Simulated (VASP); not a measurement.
# P in VASP: further runs

P is run at these levels: r2SCAN; tasks: single point.

Everything below comes from runs of VASP 6.6.1. Logs are shortened: lines on timing, memory, paths and dates and some standing lists are left out, and cuts for length are marked.

### Step 1. The cell of the first run

The cell holds a slab with vacuum, 4 atoms: a = 3.715 Å, b = 39.430 Å, c = 4.632 Å, α = 90.00°, β = 90.00°, γ = 90.00°.

### Step 2. Single point, r2SCAN (strain +0.1312 x Voigt [1, 1, 0, 0, 0, 0])

File POSCAR:

```
P
1.0
    3.7145527969      0.0000000000      0.0000000000
    0.0000000000     39.4302734559      0.0000000000
    0.0000000000      0.0000000000      4.6320847100
P
4
Direct
    0.0000000000      0.9702614300      0.5921507200
    0.0000000000      0.0297385700      0.4078492800
    0.5000000000      0.0297385700      0.0921507200
    0.5000000000      0.9702614300      0.9078492800
```

File INCAR.step1:

```
SYSTEM = P
PREC = Accurate
ENCUT = 520
ISMEAR = 0
SIGMA = 0.05
LREAL = .FALSE.
LASPH = .TRUE.
NELM = 100
NBANDS = 18
GGA = PE
ALGO = Normal
EDIFF = 1E-4
LWAVE = .TRUE.
LCHARG = .FALSE.
```

File INCAR.step2:

```
SYSTEM = P
PREC = Accurate
ENCUT = 520
EDIFF = 1E-7
ISMEAR = 0
SIGMA = 0.05
LREAL = .FALSE.
LASPH = .TRUE.
NELM = 100
ALGO = Normal
ISIF = 2
LWAVE = .FALSE.
LCHARG = .FALSE.
METAGGA = R2SCAN
LMIXTAU = .TRUE.
NBANDS = 18
ISTART = 1
```

File KPOINTS:

```
Automatic mesh
0
G
  8 1 6
  0 0 0
```

Potentials or basis: VASP PAW PBE potentials, release 64 (P).

Command:

```bash
cat potpaw_PBE.64/P/POTCAR > POTCAR
cp INCAR.step1 INCAR
mpirun -np 1 vasp_std > vasp.out
cp INCAR.step2 INCAR
mpirun -np 1 vasp_std > vasp.out
```

OUTCAR:

```text
SYSTEM = P
   PREC = Accurate
   ENCUT = 520
   EDIFF = 1E-7
   ISMEAR = 0
   LREAL = .FALSE.
   LASPH = .TRUE.
   NELM = 100
   ISIF = 2
   METAGGA = R2SCAN
   ISTART = 1

 ion  position               nearest neighbor table
   1  0.000  0.970  0.592-   4 2.36   4 2.36   2 2.50
   2  0.000  0.030  0.408-   3 2.36   3 2.36   1 2.50
   3  0.500  0.030  0.092-   2 2.36   2 2.36   4 2.50
   4  0.500  0.970  0.908-   1 2.36   1 2.36   3 2.50

  LATTYP: Found a simple orthorhombic cell.
 ALAT       =     3.7145527969
 B/A-ratio  =     1.2470100610
 C/A-ratio  =    10.6150795565

  Lattice vectors:

 A1 = (  -3.7145527969,   0.0000000000,   0.0000000000)
 A2 = (   0.0000000000,   0.0000000000,   4.6320847100)
 A3 = (   0.0000000000,  39.4302734559,   0.0000000000)

Analysis of symmetry for initial positions (statically):
=====================================================================
 Subroutine PRICEL returns:
 Original cell was already a primitive cell.

 Routine SETGRP: Setting up the symmetry group for a
 simple orthorhombic supercell.

 Subroutine GETGRP returns: Found  8 space group operations
 (whereof  4 operations were pure point group operations)
 out of a pool of  8 trial point group operations.

The static configuration has the point symmetry C_2h.
 The point group associated with its full space group is D_2h.

Analysis of symmetry for dynamics (positions and initial velocities):
=====================================================================
 Subroutine PRICEL returns:
 Original cell was already a primitive cell.

 Routine SETGRP: Setting up the symmetry group for a
 simple orthorhombic supercell.

 Subroutine GETGRP returns: Found  8 space group operations
 (whereof  4 operations were pure point group operations)
 out of a pool of  8 trial point group operations.

The dynamic configuration has the point symmetry C_2h.
 The point group associated with its full space group is D_2h.

 Subroutine INISYM returns: Found  8 space group operations
 (whereof  4 operations are pure point group operations),
 and found     1 'primitive' translations

----------------------------------------------------------------------------------------

                                     Primitive cell

  volume of cell :     678.4421

  direct lattice vectors                    reciprocal lattice vectors
     3.714552797  0.000000000  0.000000000     0.269211411  0.000000000  0.000000000
     0.000000000 39.430273456  0.000000000     0.000000000  0.025361224  0.000000000
     0.000000000  0.000000000  4.632084710     0.000000000  0.000000000  0.215885516

  length of vectors
     3.714552797 39.430273456  4.632084710     0.269211411  0.025361224  0.215885516

  position of ions in fractional coordinates (direct lattice)
     0.000000000  0.970261430  0.592150720
     0.000000000  0.029738570  0.407849280
     0.500000000  0.029738570  0.092150720
     0.500000000  0.970261430  0.907849280

  ion indices of the primitive-cell ions
   primitive index   ion index
                 1           1
                 2           2
                 3           3
                 4           4

----------------------------------------------------------------------------------------

 KPOINTS: Automatic mesh

Automatic generation of k-mesh.
 Grid dimensions read from file:
 generate k-points for:    8    1    6

 Generating k-lattice:

  Cartesian coordinates                     Fractional coordinates (reciprocal lattice)
     0.033651426  0.000000000  0.000000000     0.125000000  0.000000000  0.000000000
     0.000000000  0.025361224  0.000000000     0.000000000  1.000000000  0.000000000
     0.000000000  0.000000000  0.035980919     0.000000000  0.000000000  0.166666667

  Length of vectors
     0.033651426  0.025361224  0.035980919

  Shift w.r.t. Gamma in fractional coordinates (k-lattice)
     0.000000000  0.000000000  0.000000000

 Subroutine IBZKPT returns following result:
 ===========================================

 Found     20 irreducible k-points:

 Following reciprocal coordinates:
            Coordinates               Weight
  0.000000  0.000000  0.000000      1.000000
  0.125000  0.000000  0.000000      2.000000
  0.250000  0.000000  0.000000      2.000000
  0.375000  0.000000  0.000000      2.000000
  0.500000  0.000000  0.000000      1.000000
  0.000000  0.000000  0.166667      2.000000
[... 12 lines left out ...]
  0.375000  0.000000  0.500000      2.000000
  0.500000  0.000000  0.500000      1.000000
   k-points           NKPTS =     20   k-points in BZ     NKDIM =     20   number of bands    NBANDS=     18
   number of dos      NEDOS =    301   number of ions     NIONS =      4
   total plane-waves  NPLWV = 296352
   dimension x,y,z NGX =    28 NGY =  294 NGZ =   36
   dimension x,y,z NGXF=    56 NGYF=  588 NGZF=   72
   ions per type =               4
   NGX,Y,Z   is equivalent  to a cutoff of  12.53, 12.40, 12.92 a.u.
   NGXF,Y,Z  is equivalent  to a cutoff of  25.06, 24.79, 25.84 a.u.
 SYSTEM =  P
   PREC   = accura    normal or accurate (medium, high low for compatibility)
   ISTART =      1    job   : 0-new  1-cont  2-samecut
   ICHARG =      0    charge: 1-file 2-atom 10-const
   ISPIN  =      1    spin polarized calculation?
   LNONCOLLINEAR =      F non collinear calculations
   LSORBIT =      F    spin-orbit coupling
   LASPH  =      T    aspherical Exc in radial PAW
   ENCUT  =  520.0 eV  38.22 Ry    6.18 a.u.   6.91 73.31  8.61*2*pi/ulx,y,z
   NELM   =    100;   NELMIN=  2; NELMDL=  0     # of ELM steps
   EDIFF  = 0.1E-06   stopping-criterion for ELM
   LREAL  =      F    real-space projection
   EDIFFG = 0.1E-05   stopping-criterion for IOM
   NSW    =      0    number of steps for IOM
   IBRION =     -1    ionic relax: 0-MD 1-quasi-New 2-CG
   NFREE  =      0    steps in history (QN), initial steepest desc. (CG)
   ISIF   =      2    stress and relaxation
   ISYM   =      2    0-nonsym 1-usesym 2-fastsym
   POTIM  = 0.5000    time-step for ionic-motion
   TEBEG  =    0.0;   TEEND  =   0.0 temperature during run
   PSTRESS=    0.0 pullay stress
   NELECT =      20.0000    total number of electrons
   NUPDOWN=      -1.0000    fix difference up-down
   EMIN   =  10.00;   EMAX   =-10.00  energy-range for DOS
   EFERMI =   0.00;   METHOD = LEGACY
   ISMEAR =     0;   SIGMA  =   0.05  broadening in eV -4-tet -1-fermi 0-gaus
   EFERMI_NEDOS =   21; number of points for ismear=-14 and -15
   IALGO  =     38    algorithm
   IMIX   =      4    mixing-type and parameters
     AMIX     =   0.40;   BMIX     =  1.00
     AMIX_MAG =   1.60;   BMIX_MAG =  1.00
  volume/ion in A,a.u.               =     169.61      1144.59
  Fermi-wavevector in a.u.,A,eV,Ry     =   0.505724  0.955681  3.479787  0.255757
  Thomas-Fermi vector in A             =   1.516390
   LORBIT       =      0    0 simple, 1 ext, 2 COOP (PROOUT), +10 PAW based schemes
   METAGGA = R2SCAN    functional components
   LHFCALC =     F    Hartree Fock is set to
   AEXX    =    0.0000 exact exchange contribution
   IVDW    =     0    specifies the selected vdW correction
   LEPSILON=     F    determine dielectric tensor
   LRPA    =     F    only Hartree local field effects (RPA)
 non-spin polarized calculation
 Gauss-broadening in eV      SIGMA  =   0.05
  energy-cutoff  :      520.00
  volume of cell :      678.44
 maximum number of plane-waves:     18361
 NGX is ok and might be reduce to    28

 number of electron      20.0000001 magnetization

 Free energy of the ion-electron system (eV)
  ---------------------------------------------------
  ext. energy  EPLUGINS =         0.00000000
  ---------------------------------------------------
  free energy    TOTEN  =       -34.58139887 eV

  energy without entropy =      -34.58139887  energy(sigma->0) =      -34.58139887

 E-fermi :  -3.6178     XC(G=0):  -1.4963

 val. band max:       -3.8840659496   @ k =   0.0000   0.0000   0.0000
 cond. band min:      -3.2808208964   @ k =   0.0000   0.0000   0.3333
 fundamental gap:      0.6032450532
 Fermi energy:        -3.6178420401

 k-point     1 :       0.0000    0.0000    0.0000
  band No.  band energies     occupation
      1     -18.0338      2.00000
      2     -16.1605      2.00000
      3     -12.4874      2.00000
      4      -9.2630      2.00000
      5      -8.8015      2.00000
      6      -7.8172      2.00000
[... 10 lines left out ...]
     17       1.1693      0.00000
     18       1.3278      0.00000

 k-point     2 :       0.1250    0.0000    0.0000
  band No.  band energies     occupation
      1     -17.8835      2.00000
      2     -16.0028      2.00000
      3     -12.7435      2.00000
      4      -9.7533      2.00000
      5      -8.6872      2.00000
      6      -8.1580      2.00000
[... 10 lines left out ...]
     17       1.3008      0.00000
     18       1.3182      0.00000

 k-point     3 :       0.2500    0.0000    0.0000
  band No.  band energies     occupation
      1     -17.4373      2.00000
      2     -15.5326      2.00000
      3     -13.5191      2.00000
      4     -10.9887      2.00000
      5      -8.4542      2.00000
      6      -8.3734      2.00000
[... 10 lines left out ...]
     17       1.8096      0.00000
     18       1.8111      0.00000

 k-point     4 :       0.3750    0.0000    0.0000
  band No.  band energies     occupation
      1     -16.7120      2.00000
      2     -14.7592      2.00000
      3     -14.6207      2.00000
      4     -12.4091      2.00000
      5      -8.2869      2.00000
      6      -7.9994      2.00000
[... 291 lines left out ...]
      4     -12.4482      2.00000
      5      -8.8493      2.00000
      6      -8.8493      2.00000
[... 10 lines left out ...]
     17       2.4800      0.00000
     18       2.4800      0.00000

 k-point    19 :       0.3750    0.0000    0.5000
  band No.  band energies     occupation
      1     -15.9028      2.00000
      2     -15.9028      2.00000
      3     -13.2602      2.00000
      4     -13.2602      2.00000
      5      -8.8343      2.00000
      6      -8.8343      2.00000
[... 10 lines left out ...]
     17       2.5882      0.00000
     18       2.5882      0.00000

 k-point    20 :       0.5000    0.0000    0.5000
  band No.  band energies     occupation
      1     -15.4615      2.00000
      2     -15.4615      2.00000
      3     -13.8256      2.00000
      4     -13.8256      2.00000
      5      -8.2448      2.00000
      6      -8.2448      2.00000
[... 10 lines left out ...]
     17       2.5478      0.00000
     18       2.5478      0.00000

------------------------ aborting loop because EDIFF is reached ----------------------------------------

  FORCE on cell =-STRESS in cart. coord.  units (eV):
  Direction    XX          YY          ZZ          XY          YZ          ZX
  --------------------------------------------------------------------------------------
  -------------------------------------------------------------------------------------
  Total      -11.0604191     -6.7138827     -3.5148079      0.0000000     -0.0000000      0.0000000
  in kB      -26.1197700    -15.8551924     -8.3004065      0.0000000     -0.0000000      0.0000000
  external PRESSURE =     -16.7584563 kB  Pullay stress =       0.0000000 kB

 VOLUME and BASIS-vectors are now :
 -----------------------------------------------------------------------------
  energy-cutoff  :      520.00
  volume of cell :      678.44
      direct lattice vectors                 reciprocal lattice vectors
     3.714552797  0.000000000  0.000000000     0.269211411  0.000000000  0.000000000
     0.000000000 39.430273456  0.000000000     0.000000000  0.025361224  0.000000000
     0.000000000  0.000000000  4.632084710     0.000000000  0.000000000  0.215885516

 POSITION                                       TOTAL-FORCE (eV/Angst)
 -----------------------------------------------------------------------------------
      0.00000     38.25767      2.74289         0.000000      1.427092      0.020177
      0.00000      1.17260      1.88919         0.000000     -1.427092     -0.020177
      1.85728      1.17260      0.42685         0.000000     -1.427092      0.020177
      1.85728     38.25767      4.20523        -0.000000      1.427092     -0.020177
 -----------------------------------------------------------------------------------
    total drift:                               -0.000000      0.000000     -0.000000

  FREE ENERGIE OF THE ION-ELECTRON SYSTEM (eV)
  ---------------------------------------------------
  free  energy   TOTEN  =       -34.5813988654 eV

  energy  without entropy=      -34.5813988654  energy(sigma->0) =      -34.58139887
```

Run time: 59 min. Hardware: 1 thread of Oxide Virtual Turin-like, shared host; peak memory 0.74 GiB.

What came out:

```
Free energy            : -34.5814 eV
Largest force          : 1.427 eV/Å
Band gap on the k mesh : 0.60 eV (least direct gap 0.69 eV)
```

Forces in eV/Å, atoms in the order of the input:
```
P    0.000  1.427  0.020
P    0.000 -1.427 -0.020
P    0.000 -1.427  0.020
P    0.000  1.427 -0.020
```

Levels at points of the mesh, in eV from the valence-band top:
| k point | band 6 | band 7 | band 8 | band 9 | band 10 | band 11 | band 12 | band 13 | band 14 | band 15 |
| --- | --- | --- | --- | --- | --- | --- | --- | --- | --- | --- |
| (0.00, 0.00, 0.00) | -3.93 | -3.39 | -2.74 | -1.32 | 0.00 | 0.69 | 0.95 | 1.46 | 3.14 | 5.01 |
| (0.50, 0.00, 0.00) | -4.07 | -2.43 | -2.43 | -1.88 | -1.88 | 1.50 | 1.50 | 2.60 | 2.60 | 3.21 |
| (0.00, 0.00, 0.50) | -3.25 | -2.76 | -2.76 | -0.97 | -0.97 | 0.93 | 0.93 | 3.01 | 3.01 | 3.18 |
| (0.50, 0.00, 0.50) | -4.36 | -4.24 | -4.24 | -1.36 | -1.36 | 1.97 | 1.97 | 4.57 | 4.57 | 6.01 |

Caveat: the cell differs from its parent crystal (strain +0.1312 x Voigt [1, 1, 0, 0, 0, 0]); there is no dipole correction, which matters where the two faces differ; the PAW data sets were made with another functional, which shifts forces and pressure a little.

### Step 3. Single point, r2SCAN (strain +0.1500 x Voigt [1, 1, 0, 0, 0, 0])

POSCAR, as its differences from that of step 2:

```diff
@@ -2,4 +2,4 @@
 1.0
-    3.7145527969      0.0000000000      0.0000000000
-    0.0000000000     39.4302734559      0.0000000000
+    3.7762868780      0.0000000000      0.0000000000
+    0.0000000000     40.0855856385      0.0000000000
     0.0000000000      0.0000000000      4.6320847100
```

File INCAR.step1:

```
PREC = Accurate ; ENCUT = 520
ISMEAR = 0 ; SIGMA = 0.05
LREAL = F ; LASPH = T
NELM = 80 ; NBANDS = 18
GGA = PE ; ALGO = Normal
EDIFF = 1E-4 ; LWAVE = T
LCHARG = F
```

File INCAR.step2:

```
PREC = Accurate ; ENCUT = 520
EDIFF = 1E-6 ; ISMEAR = 0
SIGMA = 0.05 ; LREAL = F
LASPH = T ; NELM = 80
ALGO = Normal ; ISIF = 2
LWAVE = F ; LCHARG = T
METAGGA = R2SCAN ; LMIXTAU = T
LELF = T ; LVHAR = T
NBANDS = 18 ; ISTART = 1
```

File KPOINTS:

```
Automatic mesh
0
Gamma
  8 1 6
```

Potentials or basis: VASP PAW PBE potentials, release 64 (P).

Command:

```bash
cat potpaw_PBE.64/P/POTCAR > POTCAR
cp INCAR.step1 INCAR
mpirun -np 1 vasp_std > vasp.out
cp INCAR.step2 INCAR
mpirun -np 1 vasp_std > vasp.out
```

Run time: 50 min. Hardware: 1 thread of Oxide Virtual Turin-like, shared host; peak memory 0.75 GiB.

It converged, with:

| Property | Result |
| --- | --- |
| Free energy | -34.2759 eV |
| Largest force | 1.531 eV/Å |
| Band gap on the k mesh | 0.46 eV (least direct gap 0.66 eV) |

Forces in eV/Å, atoms in the order of the input:
```
P    0.000  1.531  0.027
P    0.000 -1.531 -0.027
P    0.000 -1.531  0.027
P    0.000  1.531 -0.027
```

Levels at points of the mesh, in eV from the valence-band top:
```
           k point  band 8  band 9  band 10  band 11  band 12  band 13
(0.00, 0.00, 0.00)   -2.76   -1.24     0.00     0.66     0.90     1.35
(0.50, 0.00, 0.00)   -2.33   -1.83    -1.83     1.50     1.50     2.62
(0.00, 0.00, 0.50)   -2.70   -0.92    -0.92     0.82     0.82     2.93
(0.50, 0.00, 0.50)   -4.13   -1.35    -1.35     1.90     1.90     4.58
```

Caveat: the cell differs from its parent crystal (strain +0.1500 x Voigt [1, 1, 0, 0, 0, 0]); there is no dipole correction, which matters where the two faces differ; the PAW data sets were made with another functional, which shifts forces and pressure a little.
